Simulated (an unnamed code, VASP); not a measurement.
**One calculation of ZnSe, two programs**

Contents of INCAR:

```
PREC = Accurate
ENCUT = 520
EDIFF = 1E-7
ISMEAR = 0
SIGMA = 0.02
LREAL = F
LASPH = T
NELM = 80
ALGO = Normal
ISIF = 2
LWAVE = F
LCHARG = F
GGA = PS
NBANDS = 16
```

The input KPOINTS:

```
Automatic mesh
0
Gamma
  8 8 8
```

File POSCAR:

```
ZnSe
1.0
    0.0053558820      2.8894558320      2.8694208660
    2.8933948140      0.0038539680      2.8709227800
    2.9020945800      2.8996575120     -0.0048457980
Zn Se
1 1
Direct
    0.0051026890      0.0106923566      0.0016726657
    0.7448973110      0.7393076434      0.7483273343
```

Input for the unnamed code:

```yaml
crystal:
  lattice:
    - [0.005355882, 2.889455832, 2.869420866]
    - [2.893394814, 0.003853968, 2.87092278]
    - [2.90209458, 2.899657512, -0.004845798]
  atoms:
    - { symbol: Zn, position: [0.005102689, 0.0106923566, 0.0016726657] }
    - { symbol: Se, position: [0.744897311, 0.7393076434, 0.7483273343] }
basis:
  ecutwfc: 420
kpoints:
  mp_grid: { grid: [8, 8, 8] }
hamiltonian:
  xc: pbesol
scf:
  occupations: { method: gaussian, width: 0.02 }
output:
  forces: true
  stress: true
  eigenvalues: true
```

Change from the starting cell: all atoms moved at random, cell strained at random.

Alike in both runs: task single point; functional PBEsol; k mesh 8 × 8 × 8; occupations gaussian, width 0.02 eV; no spin polarisation.

|  | VASP | unnamed code |
| --- | --- | --- |
| version | VASP 6.6.1 | unnamed code |
| potentials or method | VASP PAW PBE potentials, release 64 (Zn, Se), cutoff 520 eV | scalar-relativistic, plane waves, PAW |
| valence electrons in the cell | 18 | 28 |

The unnamed code gave:

| Item | Value |
| --- | --- |
| gap on the k mesh at the Fermi level (eV) | 0.84 |
| least direct gap on the mesh (eV) | 0.84 |
| pressure (GPa) | -3.7 |
| traceless stress, the component that is largest in VASP (GPa) | -1.11 |
| rms of the force components (eV/Å) | 0.270 |

Estimate VASP's values.

gap on the k mesh at the Fermi level (eV): 0.84; least direct gap on the mesh (eV): 0.84; pressure (GPa): -3.5; traceless stress, the component that is largest in VASP (GPa): -1.15; rms of the force components (eV/Å): 0.274.

VASP's potentials were made for PBE, not for PBEsol. Atom by atom the forces differ by 0.005 eV/Å (rms over components). With one functional, cell and mesh, what is left measures potentials, basis and numerics. VASP's potentials hold 18 valence electrons a cell and the unnamed code's 28, so a difference there can come from the potentials and not from the codes.

Cost of the runs:

|  | unnamed code | VASP |
| --- | --- | --- |
| wall time | 24 s | not given |
| run on | 1 thread | 1 core |
| processor | not recorded | Intel Xeon 8259CL |
| launch command | `dft run input.yaml --threads 1 --pin off --max-ram 1331MiB --backend cpu --events-out ev --progress --plain --runs-dir out` | `mpirun -np 1 vasp_std > vasp.out` |

Each time is that of a single run on a host shared with other jobs, which can slow it. A time includes anything else that the run computed. The unnamed code was a development build. These times show the scale of the cost.
